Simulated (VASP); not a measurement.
Here is a VASP 6.6.1 calculation.

Contents of INCAR:

```
ALGO = Normal
EDIFF = 1E-6
ENCUT = 520
GGA = PS
ISIF = 2
ISMEAR = 0
LASPH = T
LCHARG = F
LREAL = Auto
LWAVE = F
NBANDS = 46
NELECT = 64.0
NELM = 60
PREC = Accurate
SIGMA = 0.05
```

KPOINTS

```
k-points
0
Gamma
  2 2 2
```

The input POSCAR:

```
Mg8HO8
1.0
    0.0000000000      4.4080000000      4.4080000000
    4.4080000000      0.0000000000      4.4080000000
    4.4080000000      4.4080000000      0.0000000000
Mg O H
8 8 1
Direct
    0.0224345657     -0.0225788268     -0.0223896099
    0.0224990514     -0.0226193496      0.5226320403
    0.0136657279      0.4866793193     -0.0001373023
    0.0008031894      0.4973435662      0.5009479659
    0.5046012852     -0.0140002922      0.0047053179
    0.4773564544     -0.0226341677      0.5226555076
    0.4996912899      0.4866807979     -0.0001263619
    0.4997187852      0.4866845836      0.5137653196
    0.2528551774      0.2363341034      0.2578519030
    0.2528463534      0.2363653972      0.7529941472
    0.2464567140      0.7469345163      0.2533161133
    0.2566470550      0.7297564381      0.7568344762
    0.7472492547      0.2581172256      0.2473080915
    0.7576899670      0.2363724891      0.7529906046
    0.7531967745      0.7469613599      0.2533208064
    0.7532045183      0.7470400490      0.7464501944
    0.8115853266      1.0646028909      0.3120426363
```

Potentials or basis: VASP PAW PBE potentials, release 64 (Mg, O, H).

Command:

```sh
$ cat potpaw_PBE.64/Mg/POTCAR potpaw_PBE.64/O/POTCAR potpaw_PBE.64/H/POTCAR > POTCAR
$ mpirun -np 1 vasp_std > vasp.out
```

**Question.** What does it give for the largest force?

**Answer.** 0.153 eV/Å.

Forces in eV/Å, atoms in the order of the input:
```
Mg  -0.023 -0.002  0.002
Mg   0.002  0.022  0.002
Mg   0.000  0.000  0.006
Mg  -0.002  0.002 -0.002
Mg   0.001  0.000  0.000
Mg   0.002 -0.002 -0.022
Mg   0.000 -0.006  0.000
Mg   0.006  0.000  0.000
O    0.000  0.001  0.000
O   -0.001  0.001  0.000
O    0.005 -0.005 -0.002
O    0.001 -0.001  0.000
O    0.089 -0.089  0.088
O   -0.001  0.001 -0.001
O    0.005  0.002  0.005
O   -0.001 -0.004  0.004
H   -0.082  0.082 -0.081
```

Caveat: the k points lie up to 0.62 Å⁻¹ apart; the cell carries a net charge on a neutralising background, which shifts energy and pressure; the PAW data sets were made with another functional, which shifts forces and pressure a little.

The PBEsol single point behind this (17 atoms in its input) took 2.6 min of wall time on one MPI rank of AMD EPYC 7R43 (Zen 3). The host was shared with other jobs, which can slow a run.
